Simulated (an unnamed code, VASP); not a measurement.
**Two plane-wave programs on SrCl2**

File POSCAR:

```
SrCl2
1.0
    0.0000000000      3.6316109723      3.4365666580
    3.6316109723      0.0000000000      3.4365666580
    3.6316109723      3.6316109723      0.0000000000
Sr Cl
1 2
Direct
    0.0000000000      0.0000000000      0.0000000000
    0.2500000000      0.2500000000      0.2500000000
    0.7500000000      0.7500000000      0.7500000000
```

Contents of INCAR.step1:

```
PREC = Accurate
ENCUT = 520
ISMEAR = 0
SIGMA = 0.01
LREAL = F
LASPH = T
NELM = 80
NBANDS = 19
GGA = PE
ALGO = Normal
EDIFF = 1E-4
LWAVE = T
LCHARG = F
```

File INCAR.step2:

```
PREC = Accurate
ENCUT = 520
EDIFF = 1E-6
ISMEAR = 0
SIGMA = 0.01
LREAL = F
LASPH = T
NELM = 80
ALGO = Normal
ISIF = 2
LWAVE = F
LCHARG = F
METAGGA = R2SCAN
LMIXTAU = T
NBANDS = 19
ISTART = 1
```

File KPOINTS:

```
regular mesh
0
Gamma
  6 6 6
```

Input for the unnamed code:

```yaml
crystal:
  lattice:
    - [0.0, 3.6316109723, 3.436566658]
    - [3.6316109723, 0.0, 3.436566658]
    - [3.6316109723, 3.6316109723, 0.0]
  atoms:
    - { symbol: Sr, position: [0.0, 0.0, 0.0] }
    - { symbol: Cl, position: [0.25, 0.25, 0.25] }
    - { symbol: Cl, position: [0.75, 0.75, 0.75] }
kpoints:
  mp_grid: { grid: [6, 6, 6] }
  band_path:
    path:
      - [0.0, 0.0, 0.0]
      - [0.5, 0.0, 0.5]
      - [0.625, 0.25, 0.625]
      - [0.375, 0.375, 0.75]
      - [0.5, 0.5, 0.5]
      - [0.5, 0.25, 0.75]
      - [0.5, 0.5, 0.0]
    npoints: 1
hamiltonian:
  xc: r2scan
scf:
  occupations: { method: fixed }
  n_extra_bands: 4
output:
  forces: true
  stress: true
  eigenvalues: true
  write_density: true
  write_potential: true
  elf: true
  volumetric_format: npy
```

Change from the starting cell: epitaxial_xy strain +3.8%.

Alike in both runs: task single point; functional r2SCAN; k mesh 6 × 6 × 6; no spin polarisation.

```csv
,VASP,unnamed code
version,VASP 6.6.1,unnamed code
potentials or method,"VASP PAW PBE potentials, release 64 (Sr_sv, Cl)","plane waves, PAW"
plane-wave cutoff (eV),520,500
occupations,"gaussian, width 0.01 eV",fixed
valence electrons in the cell,24,24
```

VASP gave:

* gap on the k mesh at the Fermi level (eV): 5.42
* pressure (GPa): -1.9
* traceless stress, the component that is largest in VASP (GPa): 1.87

Problem. What did the unnamed code give for the same quantities?

Solution. gap on the k mesh at the Fermi level (eV): 5.42; pressure (GPa): -1.9; traceless stress, the component that is largest in VASP (GPa): 1.88.

VASP's potentials were made for PBE, not for r2SCAN.

Time and hardware:

|  | unnamed code | VASP |
| --- | --- | --- |
| wall time | 3 s | not given |
| run on | 4 threads | 1 core |
| processor | Arm Neoverse V1 | AMD EPYC 7R13 |
| launch command | `dft run input.yaml --threads 4 --pin off --max-ram 4608MiB --backend cpu --events-out ev --progress --plain --runs-dir out` | `mpirun -np 1 vasp_std > vasp.out` |

Each time is that of a single run on a shared host, so it is rough. A run may also have computed things that aren't shown. The unnamed code was a development build. These times show the scale of the cost.
